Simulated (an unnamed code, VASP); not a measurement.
# BaTiO3 in VASP and in the unnamed code

File POSCAR:

```
BaTiO3
1.0
    3.9179361002      0.0000000000      0.0000000000
    0.0000000000      2.7888076584      2.7969178009
    0.0000000000     -2.7888076584      2.7969178009
Ba Ti O
1 1 3
Direct
    0.0000000000      0.0000000000      0.0000000000
    0.5000000000      0.5124000000      0.5124000000
    0.0000000000      0.4874000000      0.4874000000
    0.5000000000      0.5052400000      0.9918400000
    0.5000000000      0.9918400000      0.5052400000
```

INCAR.step1

```
SYSTEM = BaTiO3
PREC = Accurate ; ENCUT = 520
ISMEAR = 0 ; SIGMA = 0.01
LREAL = .False. ; LASPH = .True.
NELM = 80 ; NBANDS = 28
GGA = PE ; ALGO = Normal
EDIFF = 1E-4 ; LWAVE = .True.
LCHARG = .False.
```

File INCAR.step2:

```
SYSTEM = BaTiO3
PREC = Accurate ; ENCUT = 520
EDIFF = 1E-6 ; ISMEAR = 0
SIGMA = 0.01 ; LREAL = .False.
LASPH = .True. ; NELM = 80
ALGO = Normal ; ISIF = 2
LWAVE = .False. ; LCHARG = .False.
METAGGA = R2SCAN ; LMIXTAU = .True.
NBANDS = 28 ; ISTART = 1
```

Contents of KPOINTS:

```
regular mesh
0
Gamma
  6 6 6
  0 0 0
```

Input for the unnamed code:

```yaml
crystal:
  lattice:
    - [3.9179361001651065, 0.0, 0.0]
    - [0.0, 2.788807658401302, 2.7969178008743576]
    - [0.0, -2.788807658401302, 2.7969178008743576]
  atoms:
    - { symbol: Ba, position: [0.0, 0.0, 0.0] }
    - { symbol: Ti, position: [0.5, 0.5124, 0.5124] }
    - { symbol: O, position: [0.0, 0.4874, 0.4874] }
    - { symbol: O, position: [0.5, 0.50524, 0.99184] }
    - { symbol: O, position: [0.5, 0.99184, 0.50524] }
basis:
  ecutwfc: 600.0
kpoints:
  mp_grid:
    grid: [6, 6, 6]
hamiltonian:
  xc: r2scan
  pseudopotentials:
    kind: paw
scf:
  occupations:
    method: fixed
output:
  stress: true
```

Alike in both runs: task single point; functional r2SCAN; k mesh 6 × 6 × 6; no spin polarisation.

```csv
,VASP,unnamed code
version,VASP 6.6.1,unnamed code
potentials or method,"VASP PAW PBE potentials, release 64 (Ba_sv, Ti_sv, O), cutoff 520 eV","plane waves, PAW"
occupations,"gaussian, width 0.01 eV",fixed
valence electrons in the cell,40,40
```

|  | VASP | unnamed code | unnamed code less VASP |
| --- | --- | --- | --- |
| pressure (GPa) | 11.5 | 9.2 | -2.38 |
| traceless stress, the component that is largest in VASP (GPa) | -0.46 | -0.47 | -0.010 |

VASP's potentials were made for PBE, not for r2SCAN.

Spin-orbit coupling is off throughout.
